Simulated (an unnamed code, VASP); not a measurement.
Two plane-wave programs on Co

```xyz
2
Lattice="2.4874 0.0000 0.0000 -1.2437 2.1541 0.0000 0.0000 0.0000 4.0633" Properties=species:S:1:pos:R:3 pbc="T T T"
Co    1.2437    0.7180    1.0559
Co    0.0000    1.4361    3.0074
```

Alike in both runs: task relaxation of cell and atoms; functional PBEsol; dispersion D3(BJ); k mesh 14 × 14 × 8; collinear spin.

|  | VASP | unnamed code |
| --- | --- | --- |
| version | VASP 6.6.1 | unnamed code |
| potentials or method | VASP PAW PBE potentials, release 64 (Co), cutoff 600 eV | plane waves, PAW |
| occupations | fermi-dirac, width 0.1 eV | fermi-dirac |
| valence electrons in the cell | 18 | 34 |

```tsv
	VASP	unnamed code	unnamed code less VASP
net moment per atom (μB)	1.52	1.53	+0.008
size of the moment on the site where the two differ most (μB)	1.52	1.59	+0.068
relaxed volume (Å³/atom)	10.06	10.11	+0.045
relaxed length of the cell vector where the two differ most in proportion (Å)	2.431	2.435	+0.0038
```

VASP's potentials were made for PBE, not for PBEsol. Site moments also hang on the region over which each program counts them. VASP's potentials hold 18 valence electrons a cell and the unnamed code's 34, so a difference there can come from the potentials and not from the codes.
